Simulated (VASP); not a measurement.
# W in VASP: further runs

The runs below take W through single point, with PBE+D3(BJ).

Program: VASP 6.6.1. These are calculated values, not measurements. Logs are shortened: lines on timing, memory, paths and dates and some standing lists are left out, and cuts for length are marked.

### 1 The cell of the first run

The cell holds a slab with vacuum, 20 atoms: a = 6.319 Å, b = 6.319 Å, c = 23.319 Å, α = 90.00°, β = 90.00°, γ = 90.00°.

### 2 Single point, PBE+D3(BJ)

Contents of INCAR:

```
PREC = Accurate ; ENCUT = 520
EDIFF = 1E-6 ; ISMEAR = 0
SIGMA = 0.1 ; LREAL = Auto
LASPH = True ; NELM = 100
ALGO = Normal ; ISIF = 2
LWAVE = False ; LCHARG = False
LDIPOL = True ; IDIPOL = 3
DIPOL = 0.5 0.5 0.499 ; GGA = PE
IVDW = 12 ; NBANDS = 156
KPAR = 4
```

Contents of KPOINTS:

```
Automatic mesh
0
Gamma
  5 5 1
```

Contents of POSCAR:

```
W
1.0
    6.3187499324      0.0000000000      0.0000000000
    0.0000000000      6.3187499324      0.0000000000
    0.0000000000      0.0000000000     23.3187499324
W
20
Direct
    0.2500000000      0.7500000000      0.3645135363
    0.2500000000      0.2500000000      0.3645135363
    0.7500000000      0.7500000000      0.3645135363
    0.7500000000      0.2500000000      0.3645135363
    0.5000000000      0.5000000000      0.4322567682
    0.5000000000      0.0000000000      0.4322567682
    0.0000000000      0.5000000000      0.4322567682
    0.0000000000      0.0000000000      0.4322567682
    0.7500000000      0.2500000000      0.4991420580
    0.7500000000      0.7500000000      0.4991420580
    0.2500000000      0.2500000000      0.4991420580
    0.2500000000      0.7500000000      0.4991420580
    0.0000000000      0.0000000000      0.5691826989
    0.0000000000      0.5000000000      0.5691826989
    0.5000000000      0.0000000000      0.5691826989
    0.5000000000      0.5000000000      0.5691826989
    0.2500000000      0.7500000000      0.6297156732
    0.2500000000      0.2500000000      0.6297156732
    0.7500000000      0.7500000000      0.6297156732
    0.7500000000      0.2500000000      0.6297156732
```

Potentials or basis: VASP PAW PBE potentials, release 64 (W_sv).

Run with:

```console
$ cat potpaw_PBE.64/W_sv/POTCAR > POTCAR
$ mpirun -np 4 vasp_std > vasp.out
```

OUTCAR:

```text
PREC = Accurate
   ENCUT = 520
   EDIFF = 1E-6
   ISMEAR = 0
   LREAL = Auto
   LASPH = True
   NELM = 100
   ISIF = 2
   GGA = PE
   IVDW = 12
 IVDW          = 12

 ion  position               nearest neighbor table
   1  0.250  0.750  0.365-   5 2.74   6 2.74   7 2.74   8 2.74  12 3.14   3 3.16   2 3.16   2 3.16
                             3 3.16
   2  0.250  0.250  0.365-   5 2.74   6 2.74   7 2.74   8 2.74  11 3.14   4 3.16   1 3.16   1 3.16
                             4 3.16
   3  0.750  0.750  0.365-   5 2.74   6 2.74   7 2.74   8 2.74  10 3.14   4 3.16   1 3.16   4 3.16
                             1 3.16
   4  0.750  0.250  0.365-   5 2.74   6 2.74   7 2.74   8 2.74   9 3.14   3 3.16   2 3.16   3 3.16
                             2 3.16
   5  0.500  0.500  0.432-   9 2.72  10 2.72  11 2.72  12 2.72   1 2.74   2 2.74   3 2.74   4 2.74
                             6 3.16   7 3.16   6 3.16   7 3.16  16 3.19
   6  0.500  0.000  0.432-   9 2.72  10 2.72  11 2.72  12 2.72   1 2.74   2 2.74   3 2.74   4 2.74
                             5 3.16   8 3.16   5 3.16   8 3.16  15 3.19
   7  0.000  0.500  0.432-   9 2.72  10 2.72  11 2.72  12 2.72   1 2.74   2 2.74   3 2.74   4 2.74
                             5 3.16   8 3.16   8 3.16   5 3.16  14 3.19
   8  0.000  0.000  0.432-   9 2.72  10 2.72  11 2.72  12 2.72   1 2.74   2 2.74   3 2.74   4 2.74
                             6 3.16   7 3.16   7 3.16   6 3.16  13 3.19
   9  0.750  0.250  0.499-   5 2.72   6 2.72   7 2.72   8 2.72  13 2.77  14 2.77  15 2.77  16 2.77
[... 30 lines left out ...]
 A1 = (   6.3187499324,   0.0000000000,   0.0000000000)
 A2 = (   0.0000000000,   6.3187499324,   0.0000000000)
 A3 = (   0.0000000000,   0.0000000000,  23.3187499324)

Analysis of symmetry for initial positions (statically):
=====================================================================
 Subroutine PRICEL returns following result:

  LATTYP: Found a simple tetragonal cell.
 ALAT       =     3.1593749662
 C/A-ratio  =     7.3808111357

  Lattice vectors:

 A1 = (   3.1593749662,   0.0000000000,   0.0000000000)
 A2 = (   0.0000000000,   3.1593749662,   0.0000000000)
 A3 = (   0.0000000000,   0.0000000000,  23.3187499324)

   4 primitive cells build up your supercell.

 Routine SETGRP: Setting up the symmetry group for a
 simple tetragonal supercell.

 Subroutine GETGRP returns: Found  8 space group operations
 (whereof  8 operations were pure point group operations)
 out of a pool of 16 trial point group operations.

The static configuration has the point symmetry C_4v.

Analysis of symmetry for dynamics (positions and initial velocities):
=====================================================================
 Subroutine PRICEL returns following result:

  LATTYP: Found a simple tetragonal cell.
 ALAT       =     3.1593749662
 C/A-ratio  =     7.3808111357

  Lattice vectors:

 A1 = (   3.1593749662,   0.0000000000,   0.0000000000)
 A2 = (   0.0000000000,   3.1593749662,   0.0000000000)
 A3 = (   0.0000000000,   0.0000000000,  23.3187499324)

   4 primitive cells build up your supercell.

 Routine SETGRP: Setting up the symmetry group for a
 simple tetragonal supercell.

 Subroutine GETGRP returns: Found  8 space group operations
 (whereof  8 operations were pure point group operations)
 out of a pool of 16 trial point group operations.

The dynamic configuration has the point symmetry C_4v.

 Subroutine INISYM returns: Found  8 space group operations
 (whereof  8 operations are pure point group operations),
 and found     4 'primitive' translations

----------------------------------------------------------------------------------------

                                     Primitive cell

  volume of cell :     232.7596

  direct lattice vectors                    reciprocal lattice vectors
     3.159374966  0.000000000  0.000000000     0.316518302  0.000000000  0.000000000
     0.000000000  3.159374966  0.000000000     0.000000000  0.316518302  0.000000000
     0.000000000  0.000000000 23.318749932     0.000000000  0.000000000  0.042883945

  length of vectors
     3.159374966  3.159374966 23.318749932     0.316518302  0.316518302  0.042883945

  position of ions in fractional coordinates (direct lattice)
     0.500000000  0.500000000  0.364513536
     0.000000000  0.000000000  0.432256768
     0.500000000  0.500000000  0.499142058
     0.000000000  0.000000000  0.569182699
     0.500000000  0.500000000  0.629715673

  ion indices of the primitive-cell ions
   primitive index   ion index
                 1           1
                 2           5
                 3          12
                 4          13
                 5          17

----------------------------------------------------------------------------------------

 KPOINTS: Automatic mesh

Automatic generation of k-mesh.
 Grid dimensions read from file:
 generate k-points for:    5    5    1

 Generating k-lattice:

  Cartesian coordinates                     Fractional coordinates (reciprocal lattice)
     0.031651830  0.000000000  0.000000000     0.200000000  0.000000000  0.000000000
     0.000000000  0.031651830  0.000000000     0.000000000  0.200000000  0.000000000
     0.000000000  0.000000000  0.042883945     0.000000000  0.000000000  1.000000000

  Length of vectors
     0.031651830  0.031651830  0.042883945

  Shift w.r.t. Gamma in fractional coordinates (k-lattice)
     0.000000000  0.000000000  0.000000000

 Subroutine IBZKPT returns following result:
 ===========================================

 Found      6 irreducible k-points:

 Following reciprocal coordinates:
            Coordinates               Weight
  0.000000  0.000000  0.000000      1.000000
  0.200000  0.000000  0.000000      4.000000
  0.400000  0.000000  0.000000      4.000000
  0.200000  0.200000  0.000000      4.000000
  0.400000  0.200000  0.000000      8.000000
  0.400000  0.400000  0.000000      4.000000
   k-points           NKPTS =      6   k-points in BZ     NKDIM =      6   number of bands    NBANDS=    156
   number of dos      NEDOS =    301   number of ions     NIONS =     20
   total plane-waves  NPLWV = 414720
   dimension x,y,z NGX =    48 NGY =   48 NGZ =  180
   dimension x,y,z NGXF=    96 NGYF=   96 NGZF=  360
   ions per type =              20
   NGX,Y,Z   is equivalent  to a cutoff of  12.63, 12.63, 12.83 a.u.
   NGXF,Y,Z  is equivalent  to a cutoff of  25.26, 25.26, 25.67 a.u.
 SYSTEM =  unknown system
   PREC   = accura    normal or accurate (medium, high low for compatibility)
   ISTART =      0    job   : 0-new  1-cont  2-samecut
   ICHARG =      2    charge: 1-file 2-atom 10-const
   ISPIN  =      1    spin polarized calculation?
   LNONCOLLINEAR =      F non collinear calculations
   LSORBIT =      F    spin-orbit coupling
   LASPH  =      T    aspherical Exc in radial PAW
   ENCUT  =  520.0 eV  38.22 Ry    6.18 a.u.  11.75 11.75 43.36*2*pi/ulx,y,z
   NELM   =    100;   NELMIN=  2; NELMDL= -5     # of ELM steps
   EDIFF  = 0.1E-05   stopping-criterion for ELM
   LREAL  =      T    real-space projection
   EDIFFG = 0.1E-04   stopping-criterion for IOM
   NSW    =      0    number of steps for IOM
[... 5 lines left out ...]
   TEBEG  =    0.0;   TEEND  =   0.0 temperature during run
   PSTRESS=    0.0 pullay stress
   NELECT =     280.0000    total number of electrons
   NUPDOWN=      -1.0000    fix difference up-down
   EMIN   =  10.00;   EMAX   =-10.00  energy-range for DOS
   EFERMI =   0.00;   METHOD = LEGACY
   ISMEAR =     0;   SIGMA  =   0.10  broadening in eV -4-tet -1-fermi 0-gaus
   EFERMI_NEDOS =   21; number of points for ismear=-14 and -15
   IALGO  =     38    algorithm
   IMIX   =      4    mixing-type and parameters
     AMIX     =   0.40;   BMIX     =  1.00
     AMIX_MAG =   1.60;   BMIX_MAG =  1.00
  volume/ion in A,a.u.               =      46.55       314.15
  Fermi-wavevector in a.u.,A,eV,Ry     =   1.096827  2.072703 16.368223  1.203030
  Thomas-Fermi vector in A             =   2.233176
   LORBIT       =      0    0 simple, 1 ext, 2 COOP (PROOUT), +10 PAW based schemes
   GGA     = PE    functional components
   LHFCALC =     F    Hartree Fock is set to
   AEXX    =    0.0000 exact exchange contribution
   IVDW    =    12    specifies the selected vdW correction
   LEPSILON=     F    determine dielectric tensor
   LRPA    =     F    only Hartree local field effects (RPA)
 non-spin polarized calculation
 Gauss-broadening in eV      SIGMA  =   0.10
  energy-cutoff  :      520.00
  volume of cell :      931.04
 maximum number of plane-waves:     25116
 NGX is ok and might be reduce to    48

 dipolmoment           0.000000      0.000000      0.006263 electrons x Angstroem

 number of electron     279.9999994 magnetization

 dipolmoment           0.000000      0.000000     -0.031492 electrons x Angstroem

 Free energy of the ion-electron system (eV)
  ---------------------------------------------------
  ext. energy  EPLUGINS =         0.00000000
  ---------------------------------------------------
  free energy    TOTEN  =      -238.40428568 eV

  energy without entropy =     -238.25964418  energy(sigma->0) =     -238.33196493

 E-fermi :   1.1839     XC(G=0):  -5.6623

 val. band max:        1.1752534338   @ k =   0.4000   0.4000   0.0000
 cond. band min:       1.2026417696   @ k =   0.0000   0.0000   0.0000
 fundamental gap:      0.0273883357
 Fermi energy:         1.1838912190

 k-point     1 :       0.0000    0.0000    0.0000
  band No.  band energies     occupation
      1     -72.9395      2.00000
      2     -72.9001      2.00000
      3     -72.9001      2.00000
      4     -72.8909      2.00000
      5     -72.8729      2.00000
      6     -72.8527      2.00000
[... 919 lines left out ...]
    151       2.1790      0.00000
    152       2.3153      0.00000
 [bands above 152 left out]

------------------------ aborting loop because EDIFF is reached ----------------------------------------

 vacuum level on the upper side and lower side of the slab       (xc-potential included)        -0.077         0.063

 Edisp (eV)   -9.43910

 E8    (eV) :    -5.0308

  FORCE on cell =-STRESS in cart. coord.  units (eV):
  Direction    XX          YY          ZZ          XY          YZ          ZX
  --------------------------------------------------------------------------------------
  -------------------------------------------------------------------------------------
  Total     -22.84370   -22.84370    -7.46998     0.00000     0.00000    -0.00000
  in kB     -39.31058   -39.31058   -12.85472     0.00000     0.00000    -0.00000
  external pressure =      -30.49 kB  Pullay stress =        0.00 kB

 VOLUME and BASIS-vectors are now :
 -----------------------------------------------------------------------------
  energy-cutoff  :      520.00
  volume of cell :      931.04
      direct lattice vectors                 reciprocal lattice vectors
     6.318749932  0.000000000  0.000000000     0.158259151  0.000000000  0.000000000
     0.000000000  6.318749932  0.000000000     0.000000000  0.158259151  0.000000000
     0.000000000  0.000000000 23.318749932     0.000000000  0.000000000  0.042883945

 POSITION                                       TOTAL-FORCE (eV/Angst)
 -----------------------------------------------------------------------------------
      1.57969      4.73906      8.50000        -0.000000      0.000000      1.274239
      1.57969      1.57969      8.50000        -0.000000     -0.000000      1.274239
      4.73906      4.73906      8.50000         0.000000     -0.000000      1.274239
      4.73906      1.57969      8.50000        -0.000000     -0.000000      1.274239
      3.15937      3.15937     10.07969        -0.000000      0.000000     -1.327764
      3.15937      0.00000     10.07969        -0.000000      0.000000     -1.327764
[... 12 lines left out ...]
      4.73906      4.73906     14.68418         0.000000     -0.000000      0.052417
      4.73906      1.57969     14.68418         0.000000      0.000000      0.052417
 -----------------------------------------------------------------------------------
    total drift:                                0.000000      0.000000      0.011616

  FREE ENERGIE OF THE ION-ELECTRON SYSTEM (eV)
  ---------------------------------------------------
  free  energy   TOTEN  =      -247.8433875249 eV

  energy  without entropy=     -247.6987460330  energy(sigma->0) =     -247.77106678

 vacuum level on the upper side and lower side of the slab         5.309         5.452
```

Wall time 17 min (4 MPI ranks of Intel Xeon Platinum 8259CL at 2.50GHz (Skylake/Cascade Lake), shared host); peak memory 1.2 GiB.

Results:

- Free energy: -247.8434 eV
- Largest force: 1.328 eV/Å
- Band gap on the k mesh: zero (bands 140 and 141 overlap by 0.37 eV)
- Dispersion energy per atom: -0.472 eV

Forces in eV/Å, atoms in the order of the input:
```
W    0.000  0.000  1.274
W    0.000  0.000  1.274
W    0.000  0.000  1.274
W    0.000  0.000  1.274
W    0.000  0.000 -1.328
W    0.000  0.000 -1.328
W    0.000  0.000 -1.328
W    0.000  0.000 -1.328
W    0.000  0.000  0.010
W    0.000  0.000  0.010
W    0.000  0.000  0.010
W    0.000  0.000  0.010
W    0.000  0.000 -0.008
W    0.000  0.000 -0.008
W    0.000  0.000 -0.008
W    0.000  0.000 -0.008
W    0.000  0.000  0.052
W    0.000  0.000  0.052
W    0.000  0.000  0.052
W    0.000  0.000  0.052
```

Levels at points of the mesh, in eV from the Fermi level:
```tsv
k point	band 136	band 137	band 138	band 139	band 140	band 141	band 142	band 143
(0.00, 0.00, 0.00)	-0.21	-0.04	0.02	0.02	0.05	0.08	0.08	0.21
```

Caveat: spin-orbit coupling is left out, which moves the levels of the heavy elements.

(Part 1 of 2 ends here.)

The gap in the log of VASP goes by the Fermi energy; the results here count the filled bands.